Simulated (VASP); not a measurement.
# AlRu (Pm-3m) in VASP: single point with PBEsol

Aim: the single point of AlRu with PBEsol.

All numbers are computed with VASP 6.6.1; they aren't measurements. Logs are shortened: lines on timing, memory, paths and dates and some standing lists are left out, and cuts for length are marked.

## 1. The cell of the first run

It takes space group Pm-3m (No. 221, cubic). Conventional cell: a = 2.976 Å, b = 2.976 Å, c = 2.976 Å, α = 90.00°, β = 90.00°, γ = 90.00°. Ru (site symmetry m-3m) has 8 Al at 2.58 Å and 6 Ru at 2.98 Å within 3.4 Å. Within 3.4 Å of Al (site symmetry m-3m) lie 8 Ru at 2.58 Å and 6 Al at 2.98 Å.

## 2. Single point, PBEsol

The input, INCAR:

```
SYSTEM = AlRu
ALGO     = Normal         ! electronic algorithm
EDIFF    = 1E-6           ! SCF threshold, eV
ENCUT    = 500            ! plane-wave cutoff, eV
GGA      = PS             ! functional
GGA_COMPAT= .False.      
ISIF     = 2              ! what is computed and relaxed
ISMEAR   = 0              ! smearing method
LASPH    = .True.         ! aspherical terms in the spheres
LCHARG   = .True.         ! write CHGCAR
LELF     = .True.         ! ELF
LREAL    = .False.        ! projectors in reciprocal space
LVHAR    = .True.       
LWAVE    = .False.        ! write WAVECAR
NBANDS   = 16             ! bands
NELM     = 120            ! most SCF steps
PREC     = Accurate       ! precision mode
SIGMA    = 0.1            ! smearing width, eV
```

The input, KPOINTS:

```
k-points
0
Gamma
  14 14 14
  0 0 0
```

The input, POSCAR:

```
AlRu
1.0
    2.9761986886      0.0000000000      0.0000000000
    0.0000000000      2.9761986886      0.0000000000
    0.0000000000      0.0000000000      2.9761986886
Ru Al
1 1
Direct
    0.0000000000      0.0000000000      0.0000000000
    0.5000000000      0.5000000000      0.5000000000
```

Potentials or basis: VASP PAW PBE potentials, release 64 (Ru_pv, Al).

Launch:

```console
$ cat potpaw_PBE.64/Ru_pv/POTCAR potpaw_PBE.64/Al/POTCAR > POTCAR
$ mpirun -np 1 vasp_std > vasp.out
```

OUTCAR:

```text
SYSTEM = AlRu
   EDIFF = 1E-6
   ENCUT = 500
   GGA = PS
   ISIF = 2
   ISMEAR = 0
   LASPH = .True.
   LREAL = .False.
   NELM = 120
   PREC = Accurate

 ion  position               nearest neighbor table
   1  0.000  0.000  0.000-   2 2.58   2 2.58   2 2.58   2 2.58   2 2.58   2 2.58   2 2.58   2 2.58

   2  0.500  0.500  0.500-   1 2.58   1 2.58   1 2.58   1 2.58   1 2.58   1 2.58   1 2.58   1 2.58

  LATTYP: Found a simple cubic cell.
 ALAT       =     2.9761986886

  Lattice vectors:

 A1 = (   2.9761986886,   0.0000000000,   0.0000000000)
 A2 = (   0.0000000000,   2.9761986886,   0.0000000000)
 A3 = (   0.0000000000,   0.0000000000,   2.9761986886)

Analysis of symmetry for initial positions (statically):
=====================================================================
 Subroutine PRICEL returns:
 Original cell was already a primitive cell.

 Routine SETGRP: Setting up the symmetry group for a
 simple cubic supercell.

 Subroutine GETGRP returns: Found 48 space group operations
 (whereof 48 operations were pure point group operations)
 out of a pool of 48 trial point group operations.

The static configuration has the point symmetry O_h .

Analysis of symmetry for dynamics (positions and initial velocities):
=====================================================================
 Subroutine PRICEL returns:
 Original cell was already a primitive cell.

 Routine SETGRP: Setting up the symmetry group for a
 simple cubic supercell.

 Subroutine GETGRP returns: Found 48 space group operations
 (whereof 48 operations were pure point group operations)
 out of a pool of 48 trial point group operations.

The dynamic configuration has the point symmetry O_h .

 Subroutine INISYM returns: Found 48 space group operations
 (whereof 48 operations are pure point group operations),
 and found     1 'primitive' translations

----------------------------------------------------------------------------------------

                                     Primitive cell

  volume of cell :      26.3624

  direct lattice vectors                    reciprocal lattice vectors
     2.976198689  0.000000000  0.000000000     0.335999073  0.000000000  0.000000000
     0.000000000  2.976198689  0.000000000     0.000000000  0.335999073  0.000000000
     0.000000000  0.000000000  2.976198689     0.000000000  0.000000000  0.335999073

  length of vectors
     2.976198689  2.976198689  2.976198689     0.335999073  0.335999073  0.335999073

  position of ions in fractional coordinates (direct lattice)
     0.000000000  0.000000000  0.000000000
     0.500000000  0.500000000  0.500000000

  ion indices of the primitive-cell ions
   primitive index   ion index
                 1           1
                 2           2

----------------------------------------------------------------------------------------

 KPOINTS: k-points

Automatic generation of k-mesh.
 Grid dimensions read from file:
 generate k-points for:   14   14   14

 Generating k-lattice:

  Cartesian coordinates                     Fractional coordinates (reciprocal lattice)
     0.023999934  0.000000000  0.000000000     0.071428571  0.000000000  0.000000000
     0.000000000  0.023999934  0.000000000     0.000000000  0.071428571  0.000000000
     0.000000000  0.000000000  0.023999934     0.000000000  0.000000000  0.071428571

  Length of vectors
     0.023999934  0.023999934  0.023999934

  Shift w.r.t. Gamma in fractional coordinates (k-lattice)
     0.000000000  0.000000000  0.000000000

 Subroutine IBZKPT returns following result:
 ===========================================

 Found    120 irreducible k-points:

 Following reciprocal coordinates:
            Coordinates               Weight
  0.000000  0.000000  0.000000      1.000000
  0.071429  0.000000  0.000000      6.000000
  0.142857  0.000000  0.000000      6.000000
  0.214286  0.000000  0.000000      6.000000
  0.285714  0.000000  0.000000      6.000000
  0.357143  0.000000  0.000000      6.000000
[... 16 lines left out ...]
  0.285714  0.214286  0.000000     24.000000
  0.357143  0.214286  0.000000     24.000000
 [... further k-points ...]
   k-points           NKPTS =    120   k-points in BZ     NKDIM =    120   number of bands    NBANDS=     16
   number of dos      NEDOS =    301   number of ions     NIONS =      2
   total plane-waves  NPLWV =  13824
   dimension x,y,z NGX =    24 NGY =   24 NGZ =   24
   dimension x,y,z NGXF=    48 NGYF=   48 NGZF=   48
   ions per type =               1   1
   NGX,Y,Z   is equivalent  to a cutoff of  13.41, 13.41, 13.41 a.u.
   NGXF,Y,Z  is equivalent  to a cutoff of  26.81, 26.81, 26.81 a.u.
 SYSTEM =  AlRu
   PREC   = accura    normal or accurate (medium, high low for compatibility)
   ISTART =      0    job   : 0-new  1-cont  2-samecut
   ICHARG =      2    charge: 1-file 2-atom 10-const
   ISPIN  =      1    spin polarized calculation?
   LNONCOLLINEAR =      F non collinear calculations
   LSORBIT =      F    spin-orbit coupling
   LASPH  =      T    aspherical Exc in radial PAW
   ENCUT  =  500.0 eV  36.75 Ry    6.06 a.u.   5.43  5.43  5.43*2*pi/ulx,y,z
   NELM   =    120;   NELMIN=  2; NELMDL= -5     # of ELM steps
   EDIFF  = 0.1E-05   stopping-criterion for ELM
   LREAL  =      F    real-space projection
   EDIFFG = 0.1E-04   stopping-criterion for IOM
   NSW    =      0    number of steps for IOM
   IBRION =     -1    ionic relax: 0-MD 1-quasi-New 2-CG
   NFREE  =      0    steps in history (QN), initial steepest desc. (CG)
   ISIF   =      2    stress and relaxation
   ISYM   =      2    0-nonsym 1-usesym 2-fastsym
   POTIM  = 0.5000    time-step for ionic-motion
   TEBEG  =    0.0;   TEEND  =   0.0 temperature during run
   PSTRESS=    0.0 pullay stress
   NELECT =      17.0000    total number of electrons
   NUPDOWN=      -1.0000    fix difference up-down
   EMIN   =  10.00;   EMAX   =-10.00  energy-range for DOS
   EFERMI =   0.00;   METHOD = LEGACY
   ISMEAR =     0;   SIGMA  =   0.10  broadening in eV -4-tet -1-fermi 0-gaus
   EFERMI_NEDOS =   21; number of points for ismear=-14 and -15
   IALGO  =     38    algorithm
   IMIX   =      4    mixing-type and parameters
     AMIX     =   0.40;   BMIX     =  1.00
     AMIX_MAG =   1.60;   BMIX_MAG =  1.00
  volume/ion in A,a.u.               =      13.18        88.95
  Fermi-wavevector in a.u.,A,eV,Ry     =   1.414368  2.672769 27.217612  2.000438
  Thomas-Fermi vector in A             =   2.535918
   LORBIT       =      0    0 simple, 1 ext, 2 COOP (PROOUT), +10 PAW based schemes
   GGA     = PS    functional components
   LHFCALC =     F    Hartree Fock is set to
   AEXX    =    0.0000 exact exchange contribution
   IVDW    =     0    specifies the selected vdW correction
   LEPSILON=     F    determine dielectric tensor
   LRPA    =     F    only Hartree local field effects (RPA)
 non-spin polarized calculation
 Gauss-broadening in eV      SIGMA  =   0.10
  energy-cutoff  :      500.00
  volume of cell :       26.36
 maximum number of plane-waves:       691
 NGX is ok and might be reduce to    24

 number of electron      16.9999996 magnetization

 Free energy of the ion-electron system (eV)
  ---------------------------------------------------
  ext. energy  EPLUGINS =         0.00000000
  ---------------------------------------------------
  free energy    TOTEN  =       -15.51836285 eV

  energy without entropy =      -15.50908577  energy(sigma->0) =      -15.51372431

 E-fermi :  10.8149     XC(G=0): -12.7670

 val. band max:       10.8060041359   @ k =   0.5000   0.2857   0.1429
 cond. band min:      10.8260538062   @ k =   0.1429   0.0714   0.0714
 fundamental gap:      0.0200496703
 Fermi energy:        10.8148830743

 k-point     1 :       0.0000    0.0000    0.0000
  band No.  band energies     occupation
      1     -30.8979      2.00000
      2     -30.8979      2.00000
      3     -30.8979      2.00000
      4       1.0414      2.00000
      5       7.1420      2.00000
      6       7.1420      2.00000
[... 8 lines left out ...]
     15      22.8147      0.00000
     16      26.1909      0.00000

 k-point     2 :       0.0714    0.0000    0.0000
  band No.  band energies     occupation
      1     -30.9092      2.00000
      2     -30.8970      2.00000
      3     -30.8970      2.00000
      4       1.1411      2.00000
      5       7.1772      2.00000
      6       7.1785      2.00000
[... 8 lines left out ...]
     15      22.8154      0.00000
     16      26.4985      0.00000

 k-point     3 :       0.1429    0.0000    0.0000
  band No.  band energies     occupation
      1     -30.9405      2.00000
      2     -30.8944      2.00000
      3     -30.8944      2.00000
      4       1.4353      2.00000
      5       7.2599      2.00000
      6       7.2784      2.00000
[... 8 lines left out ...]
     15      23.0021      0.00000
     16      27.4671      0.00000

 k-point     4 :       0.2143    0.0000    0.0000
  band No.  band energies     occupation
      1     -30.9856      2.00000
      2     -30.8905      2.00000
      3     -30.8905      2.00000
      4       1.9103      2.00000
      5       7.2980      2.00000
      6       7.4314      2.00000
[... 8 lines left out ...]
     15      23.5540      0.00000
     16      28.0993      0.00000
[... 324 lines left out ...]
 k-point    22 :       0.2143    0.2143    0.0000
  band No.  band energies     occupation
      1     -30.9793      2.00000
      2     -30.9742      2.00000
      3     -30.8831      2.00000
      4       2.7049      2.00000
      5       7.4332      2.00000
      6       7.8007      2.00000
[... 8 lines left out ...]
     15      25.5176      0.00000
     16      25.7723      0.00000

 k-point    23 :       0.2857    0.2143    0.0000
  band No.  band energies     occupation
      1     -31.0257      2.00000
      2     -30.9715      2.00000
      3     -30.8788      2.00000
      4       3.2689      2.00000
      5       7.2518      2.00000
      6       8.0056      2.00000
[... 8 lines left out ...]
     15      24.6526      0.00000
     16      26.2412      0.00000

 k-point    24 :       0.3571    0.2143    0.0000
  band No.  band energies     occupation
      1     -31.0694      2.00000
      2     -30.9670      2.00000
      3     -30.8749      2.00000
      4       3.9273      2.00000
      5       6.8158      2.00000
      6       8.1990      2.00000
[... 8 lines left out ...]
     15      23.5220      0.00000
     16      25.2865      0.00000

 [... further k-points ...]
[... 5 lines left out ...]
  --------------------------------------------------------------------------------------
  -------------------------------------------------------------------------------------
  Total        0.0182063      0.0182063      0.0182063      0.0000000     -0.0000000      0.0000000
  in kB        1.1064878      1.1064878      1.1064878      0.0000000     -0.0000000      0.0000000
  external PRESSURE =       1.1064878 kB  Pullay stress =       0.0000000 kB

 VOLUME and BASIS-vectors are now :
 -----------------------------------------------------------------------------
  energy-cutoff  :      500.00
  volume of cell :       26.36
      direct lattice vectors                 reciprocal lattice vectors
     2.976198689  0.000000000  0.000000000     0.335999073  0.000000000  0.000000000
     0.000000000  2.976198689  0.000000000     0.000000000  0.335999073  0.000000000
     0.000000000  0.000000000  2.976198689     0.000000000  0.000000000  0.335999073

 POSITION                                       TOTAL-FORCE (eV/Angst)
 -----------------------------------------------------------------------------------
      0.00000      0.00000      0.00000         0.000000      0.000000      0.000000
      1.48810      1.48810      1.48810         0.000000      0.000000      0.000000
 -----------------------------------------------------------------------------------
    total drift:                                0.000000      0.000000      0.000000

  FREE ENERGIE OF THE ION-ELECTRON SYSTEM (eV)
  ---------------------------------------------------
  free  energy   TOTEN  =       -15.5183628524 eV

  energy  without entropy=      -15.5090857693  energy(sigma->0) =      -15.51372431
```

Wall time 24 s (1 thread of Intel Xeon 8481C, shared host); peak memory 0.17 GiB.

Results:

- Free energy: -15.5184 eV
- Pressure: 0.1 GPa
- Band gap on the k mesh: zero (an odd number of electrons rules out a gap without spin polarisation)

Caveat: the PAW data sets were made with another functional, which shifts forces and pressure a little.

The gap in the log of VASP goes by the Fermi energy; the results here count the filled bands.